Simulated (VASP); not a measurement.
# Tb4S (Im-3m) in VASP: further runs

The runs below take Tb4S through single point, relaxation of cell and atoms, with PBE.

Everything below comes from runs of VASP 6.6.1. Logs are shortened: lines on timing, memory, paths and dates and some standing lists are left out, and cuts for length are marked.

## (1) The cell of the first run

The structure is cubic, space group Im-3m (No. 229). The conventional cell has a = 6.368 Å, b = 6.368 Å, c = 6.368 Å, α = 90.00°, β = 90.00°, γ = 90.00°. Within 3.6 Å of Tb (site symmetry -3m) lie 2 S at 2.76 Å and 6 Tb at 3.18 Å. Within 3.6 Å of S (site symmetry m-3m) lie 8 Tb at 2.76 Å.

The cell was built from a structure type or drawn by symmetry, and may not be a known phase.

## (2) Single point, PBE

Input file INCAR:

```
PREC = Accurate ; ENCUT = 500
EDIFF = 1E-6 ; ISMEAR = 0
SIGMA = 0.1 ; LREAL = F
LASPH = T ; NELM = 200
ALGO = Normal ; ISIF = 2
LWAVE = F ; LCHARG = T
GGA = PE ; LELF = T
LVHAR = T ; NBANDS = 29
GGA_COMPAT = F ; LMAXMIX = 6
```

Input file KPOINTS:

```
regular mesh
0
Gamma
  4 4 4
```

Input file POSCAR:

```
Tb4S
1.0
   -3.1839995600      3.1839995600      3.1839995600
    3.1839995600     -3.1839995600      3.1839995600
    3.1839995600      3.1839995600     -3.1839995600
Tb S
4 1
Direct
    0.0000000000      0.0000000000      0.5000000000
    0.5000000000      0.0000000000      0.0000000000
    0.0000000000      0.5000000000      0.0000000000
    0.5000000000      0.5000000000      0.5000000000
    0.0000000000      0.0000000000      0.0000000000
```

Potentials or basis: VASP PAW PBE potentials, release 64 (Tb_3, S), 4f in core.

Command:

```console
$ cat potpaw_PBE.64/Tb_3/POTCAR potpaw_PBE.64/S/POTCAR > POTCAR
$ mpirun -np 1 vasp_std > vasp.out
```

OUTCAR:

```text
PREC = Accurate
   ENCUT = 500
   EDIFF = 1E-6
   ISMEAR = 0
   LREAL = F
   LASPH = T
   NELM = 200
   ISIF = 2
   GGA = PE

 ion  position               nearest neighbor table
   1  0.000  0.000  0.500-   5 2.76   5 2.76   4 3.18   2 3.18   3 3.18   3 3.18   2 3.18   4 3.18

   2  0.500  0.000  0.000-   5 2.76   5 2.76   4 3.18   1 3.18   4 3.18   3 3.18   1 3.18   3 3.18

   3  0.000  0.500  0.000-   5 2.76   5 2.76   4 3.18   1 3.18   2 3.18   1 3.18   4 3.18   2 3.18

   4  0.500  0.500  0.500-   5 2.76   5 2.76   3 3.18   1 3.18   2 3.18   3 3.18   1 3.18   2 3.18

   5  0.000  0.000  0.000-   1 2.76   2 2.76   3 2.76   4 2.76   1 2.76   3 2.76   2 2.76   4 2.76

  LATTYP: Found a body centered cubic cell.
 ALAT       =     6.3679991200

  Lattice vectors:

 A1 = (  -3.1839995600,   3.1839995600,   3.1839995600)
 A2 = (   3.1839995600,  -3.1839995600,   3.1839995600)
 A3 = (   3.1839995600,   3.1839995600,  -3.1839995600)

Analysis of symmetry for initial positions (statically):
=====================================================================
 Subroutine PRICEL returns:
 Original cell was already a primitive cell.

 Routine SETGRP: Setting up the symmetry group for a
 body centered cubic supercell.

 Subroutine GETGRP returns: Found 48 space group operations
 (whereof 48 operations were pure point group operations)
 out of a pool of 48 trial point group operations.

The static configuration has the point symmetry O_h .

Analysis of symmetry for dynamics (positions and initial velocities):
=====================================================================
 Subroutine PRICEL returns:
 Original cell was already a primitive cell.

 Routine SETGRP: Setting up the symmetry group for a
 body centered cubic supercell.

 Subroutine GETGRP returns: Found 48 space group operations
 (whereof 48 operations were pure point group operations)
 out of a pool of 48 trial point group operations.

The dynamic configuration has the point symmetry O_h .

 Subroutine INISYM returns: Found 48 space group operations
 (whereof 48 operations are pure point group operations),
 and found     1 'primitive' translations

----------------------------------------------------------------------------------------

                                     Primitive cell

  volume of cell :     129.1157

  direct lattice vectors                    reciprocal lattice vectors
    -3.183999560  3.183999560  3.183999560     0.000000000  0.157035198  0.157035198
     3.183999560 -3.183999560  3.183999560     0.157035198  0.000000000  0.157035198
     3.183999560  3.183999560 -3.183999560     0.157035198  0.157035198  0.000000000

  length of vectors
     5.514849009  5.514849009  5.514849009     0.222081306  0.222081306  0.222081306

  position of ions in fractional coordinates (direct lattice)
     0.000000000  0.000000000  0.500000000
     0.500000000  0.000000000  0.000000000
     0.000000000  0.500000000  0.000000000
     0.500000000  0.500000000  0.500000000
     0.000000000  0.000000000  0.000000000

  ion indices of the primitive-cell ions
   primitive index   ion index
                 1           1
                 2           2
                 3           3
                 4           4
                 5           5

----------------------------------------------------------------------------------------

 KPOINTS: regular mesh

Automatic generation of k-mesh.
 Grid dimensions read from file:
 generate k-points for:    4    4    4

 Generating k-lattice:

  Cartesian coordinates                     Fractional coordinates (reciprocal lattice)
     0.000000000  0.039258799  0.039258799     0.250000000  0.000000000  0.000000000
     0.039258799  0.000000000  0.039258799     0.000000000  0.250000000  0.000000000
     0.039258799  0.039258799  0.000000000     0.000000000  0.000000000  0.250000000

  Length of vectors
     0.055520327  0.055520327  0.055520327

  Shift w.r.t. Gamma in fractional coordinates (k-lattice)
     0.000000000  0.000000000  0.000000000

 Subroutine IBZKPT returns following result:
 ===========================================

 Found      8 irreducible k-points:

 Following reciprocal coordinates:
            Coordinates               Weight
  0.000000  0.000000  0.000000      1.000000
  0.250000  0.000000  0.000000     12.000000
  0.500000  0.000000  0.000000      6.000000
  0.250000  0.250000  0.000000     24.000000
  0.250000  0.250000  0.250000      2.000000
 -0.250000  0.250000  0.250000      6.000000
  0.500000  0.500000  0.250000     12.000000
  0.500000  0.500000  0.500000      1.000000
   k-points           NKPTS =      8   k-points in BZ     NKDIM =      8   number of bands    NBANDS=     29
   number of dos      NEDOS =    301   number of ions     NIONS =      5
   total plane-waves  NPLWV =  64000
   dimension x,y,z NGX =    40 NGY =   40 NGZ =   40
   dimension x,y,z NGXF=    80 NGYF=   80 NGZF=   80
   ions per type =               4   1
   NGX,Y,Z   is equivalent  to a cutoff of  12.06, 12.06, 12.06 a.u.
   NGXF,Y,Z  is equivalent  to a cutoff of  24.12, 24.12, 24.12 a.u.
 SYSTEM =  unknown system
   PREC   = accura    normal or accurate (medium, high low for compatibility)
   ISTART =      0    job   : 0-new  1-cont  2-samecut
   ICHARG =      2    charge: 1-file 2-atom 10-const
   ISPIN  =      1    spin polarized calculation?
   LNONCOLLINEAR =      F non collinear calculations
   LSORBIT =      F    spin-orbit coupling
   LASPH  =      T    aspherical Exc in radial PAW
   ENCUT  =  500.0 eV  36.75 Ry    6.06 a.u.  10.05 10.05 10.05*2*pi/ulx,y,z
   NELM   =    200;   NELMIN=  2; NELMDL= -5     # of ELM steps
   EDIFF  = 0.1E-05   stopping-criterion for ELM
   LREAL  =      F    real-space projection
   EDIFFG = 0.1E-04   stopping-criterion for IOM
   NSW    =      0    number of steps for IOM
   IBRION =     -1    ionic relax: 0-MD 1-quasi-New 2-CG
   NFREE  =      0    steps in history (QN), initial steepest desc. (CG)
   ISIF   =      2    stress and relaxation
   ISYM   =      2    0-nonsym 1-usesym 2-fastsym
   POTIM  = 0.5000    time-step for ionic-motion
   TEBEG  =    0.0;   TEEND  =   0.0 temperature during run
   PSTRESS=    0.0 pullay stress
   NELECT =      42.0000    total number of electrons
   NUPDOWN=      -1.0000    fix difference up-down
   EMIN   =  10.00;   EMAX   =-10.00  energy-range for DOS
   EFERMI =   0.00;   METHOD = LEGACY
   ISMEAR =     0;   SIGMA  =   0.10  broadening in eV -4-tet -1-fermi 0-gaus
   EFERMI_NEDOS =   21; number of points for ismear=-14 and -15
   IALGO  =     38    algorithm
   IMIX   =      4    mixing-type and parameters
     AMIX     =   0.40;   BMIX     =  1.00
     AMIX_MAG =   1.60;   BMIX_MAG =  1.00
  volume/ion in A,a.u.               =      25.82       174.26
  Fermi-wavevector in a.u.,A,eV,Ry     =   1.125896  2.127635 17.247313  1.267642
  Thomas-Fermi vector in A             =   2.262575
   LORBIT       =      0    0 simple, 1 ext, 2 COOP (PROOUT), +10 PAW based schemes
   GGA     = PE    functional components
   LHFCALC =     F    Hartree Fock is set to
   AEXX    =    0.0000 exact exchange contribution
   IVDW    =     0    specifies the selected vdW correction
   LEPSILON=     F    determine dielectric tensor
   LRPA    =     F    only Hartree local field effects (RPA)
 non-spin polarized calculation
 Gauss-broadening in eV      SIGMA  =   0.10
  energy-cutoff  :      500.00
  volume of cell :      129.12
 maximum number of plane-waves:      3352
   NGX = 21   NGY = 21   NGZ = 21

 number of electron      42.0000007 magnetization

 Free energy of the ion-electron system (eV)
  ---------------------------------------------------
  ext. energy  EPLUGINS =         0.00000000
  ---------------------------------------------------
  free energy    TOTEN  =       -23.38357637 eV

  energy without entropy =      -23.34586937  energy(sigma->0) =      -23.36472287

 E-fermi :   4.4630     XC(G=0): -10.3257

 val. band max:        4.4155044761   @ k =   0.2500   0.2500   0.0000
 cond. band min:       4.5042552935   @ k =   0.5000   0.5000   0.2500
 fundamental gap:      0.0887508174
 Fermi energy:         4.4630277026

 k-point     1 :       0.0000    0.0000    0.0000
  band No.  band energies     occupation
      1     -18.7210      2.00000
      2     -18.7210      2.00000
      3     -18.7210      2.00000
      4     -18.5403      2.00000
      5     -18.5403      2.00000
      6     -18.5403      2.00000
[... 21 lines left out ...]
     28       7.8781      0.00000
     29       8.3345      0.00000

 k-point     2 :       0.2500    0.0000    0.0000
  band No.  band energies     occupation
      1     -18.7163      2.00000
      2     -18.6803      2.00000
      3     -18.5486      2.00000
      4     -18.4771      2.00000
      5     -18.4589      2.00000
      6     -18.3838      2.00000
[... 21 lines left out ...]
     28       7.9048      0.00000
     29       8.0127      0.00000

 k-point     3 :       0.5000    0.0000    0.0000
  band No.  band energies     occupation
      1     -18.7201      2.00000
      2     -18.6608      2.00000
      3     -18.2962      2.00000
      4     -18.2179      2.00000
      5     -18.1567      2.00000
      6     -18.1461      2.00000
[... 21 lines left out ...]
     28       6.9681      0.00000
     29       7.0079      0.00000

 k-point     4 :       0.2500    0.2500    0.0000
  band No.  band energies     occupation
      1     -18.7215      2.00000
      2     -18.4761      2.00000
      3     -18.4615      2.00000
      4     -18.4427      2.00000
      5     -18.2100      2.00000
      6     -18.1237      2.00000
[... 21 lines left out ...]
     28       7.0345      0.00000
     29       7.3587      0.00000

 k-point     5 :       0.2500    0.2500    0.2500
  band No.  band energies     occupation
      1     -18.4167      2.00000
      2     -18.2473      2.00000
      3     -18.2473      2.00000
      4     -18.2473      2.00000
      5     -18.0891      2.00000
      6     -18.0891      2.00000
[... 21 lines left out ...]
     28       7.1911      0.00000
     29       7.3168      0.00000

 k-point     6 :      -0.2500    0.2500    0.2500
  band No.  band energies     occupation
      1     -18.9005      2.00000
      2     -18.6207      2.00000
      3     -18.5616      2.00000
      4     -18.5616      2.00000
      5     -18.2592      2.00000
      6     -18.1192      2.00000
[... 21 lines left out ...]
     28       7.1119      0.00000
     29       8.2391      0.00000

 k-point     7 :       0.5000    0.5000    0.2500
  band No.  band energies     occupation
      1     -18.9754      2.00000
      2     -18.6049      2.00000
      3     -18.5339      2.00000
      4     -18.5223      2.00000
      5     -18.3705      2.00000
      6     -18.3489      2.00000
[... 21 lines left out ...]
     28       7.3282      0.00000
     29       8.0162      0.00000

 k-point     8 :       0.5000    0.5000    0.5000
  band No.  band energies     occupation
      1     -19.1419      2.00000
      2     -18.6992      2.00000
      3     -18.6992      2.00000
      4     -18.4678      2.00000
      5     -18.4678      2.00000
      6     -18.4678      2.00000
[... 21 lines left out ...]
     28       7.6127      0.00000
     29       7.6127      0.00000

------------------------ aborting loop because EDIFF is reached ----------------------------------------

  FORCE on cell =-STRESS in cart. coord.  units (eV):
  Direction    XX          YY          ZZ          XY          YZ          ZX
  --------------------------------------------------------------------------------------
  -------------------------------------------------------------------------------------
  Total        5.3255667      5.3255667      5.3255667      0.0000000      0.0000000      0.0000000
  in kB       66.0841677     66.0841677     66.0841677      0.0000000      0.0000000      0.0000000
  external PRESSURE =      66.0841677 kB  Pullay stress =       0.0000000 kB

 VOLUME and BASIS-vectors are now :
 -----------------------------------------------------------------------------
  energy-cutoff  :      500.00
  volume of cell :      129.12
      direct lattice vectors                 reciprocal lattice vectors
    -3.183999560  3.183999560  3.183999560     0.000000000  0.157035198  0.157035198
     3.183999560 -3.183999560  3.183999560     0.157035198  0.000000000  0.157035198
     3.183999560  3.183999560 -3.183999560     0.157035198  0.157035198  0.000000000

 POSITION                                       TOTAL-FORCE (eV/Angst)
 -----------------------------------------------------------------------------------
      1.59200      1.59200     -1.59200         0.000000     -0.000000     -0.000000
     -1.59200      1.59200      1.59200        -0.000000     -0.000000      0.000000
      1.59200     -1.59200      1.59200         0.000000     -0.000000      0.000000
      1.59200      1.59200      1.59200        -0.000000      0.000000     -0.000000
      0.00000      0.00000      0.00000         0.000000      0.000000     -0.000000
 -----------------------------------------------------------------------------------
    total drift:                                0.000000     -0.000000      0.000000

  FREE ENERGIE OF THE ION-ELECTRON SYSTEM (eV)
  ---------------------------------------------------
  free  energy   TOTEN  =       -23.3835763675 eV

  energy  without entropy=      -23.3458693746  energy(sigma->0) =      -23.36472287
```

It took 14 s on 1 thread of Intel Xeon 6975P-C (Granite Rapids), shared host; peak memory 0.24 GiB.

What came out:

```
Free energy            : -23.3836 eV
Pressure               : 6.6 GPa
Band gap on the k mesh : zero (bands 21 and 22 overlap by 0.87 eV)
```

Levels at points of the mesh, in eV from the Fermi level:
```csv
k point,band 17,band 18,band 19,band 20,band 21,band 22,band 23,band 24,band 25,band 26
"(0.00, 0.00, 0.00)",-3.92,-2.48,-2.48,-1.05,-1.05,-0.38,-0.38,-0.38,2.78,2.78
"(0.50, 0.00, 0.00)",-1.69,-1.69,-0.77,-0.36,0.17,0.19,0.85,1.24,1.85,1.94
"(0.50, 0.50, 0.50)",-1.24,-1.24,-1.24,-0.09,-0.09,-0.09,0.44,0.44,1.54,1.54
```

Caveat: the cell stands under pressure; spin-orbit coupling is left out, which moves the levels of the heavy elements; the 4f electrons are frozen in the core, so they carry no moment and show no levels; the run has no spin polarisation. Spin polarisation is off, so any magnetic state and its effect on volume and gap are missing.

## (3) Single point, PBE

This run uses another cell than the first one, of 28.92 Å³/atom.

Input file INCAR:

```
SYSTEM = Tb4S
PREC = Accurate
ENCUT = 500
EDIFF = 1E-6
ISMEAR = 0
SIGMA = 0.1
LREAL = .FALSE.
LASPH = .TRUE.
NELM = 200
ALGO = Normal
ISIF = 2
LWAVE = .FALSE.
LCHARG = .TRUE.
GGA = PE
LELF = .TRUE.
LVHAR = .TRUE.
NBANDS = 29
GGA_COMPAT = .FALSE.
LMAXMIX = 6
```

Input file KPOINTS:

```
Automatic mesh
0
G
  4 4 4
  0 0 0
```

POSCAR, as its differences from that of step 2:

```diff
@@ -2,5 +2,5 @@
 1.0
-   -3.1839995600      3.1839995600      3.1839995600
-    3.1839995600     -3.1839995600      3.1839995600
-    3.1839995600      3.1839995600     -3.1839995600
+   -3.3063986810      3.3063986810      3.3063986810
+    3.3063986810     -3.3063986810      3.3063986810
+    3.3063986810      3.3063986810     -3.3063986810
 Tb S
```

Potentials or basis: VASP PAW PBE potentials, release 64 (Tb_3, S), 4f in core.

Command:

```console
$ cat potpaw_PBE.64/Tb_3/POTCAR potpaw_PBE.64/S/POTCAR > POTCAR
$ mpirun -np 1 vasp_std > vasp.out
```

It took 18 s on 1 thread of Intel Xeon 6975P-C (Granite Rapids), shared host; peak memory 0.25 GiB.

It converged, with:

| Property | Result |
| --- | --- |
| Free energy | -23.6689 eV |
| Pressure | -0.1 GPa |
| Band gap on the k mesh | zero (bands 21 and 22 overlap by 0.91 eV) |

Levels at points of the mesh, in eV from the Fermi level:
```csv
k point,band 19,band 20,band 21,band 22,band 23,band 24
"(0.00, 0.00, 0.00)",-2.07,-0.85,-0.85,-0.40,-0.40,-0.40
"(0.50, 0.00, 0.00)",-0.64,-0.28,0.17,0.30,0.56,1.09
"(0.50, 0.50, 0.50)",-1.18,-0.01,-0.01,-0.01,0.22,0.22
```

Caveat: spin-orbit coupling is left out, which moves the levels of the heavy elements; the 4f electrons are frozen in the core, so they carry no moment and show no levels; the run has no spin polarisation. Spin polarisation is off, so any magnetic state and its effect on volume and gap are missing.

[end of part 1 of 2]
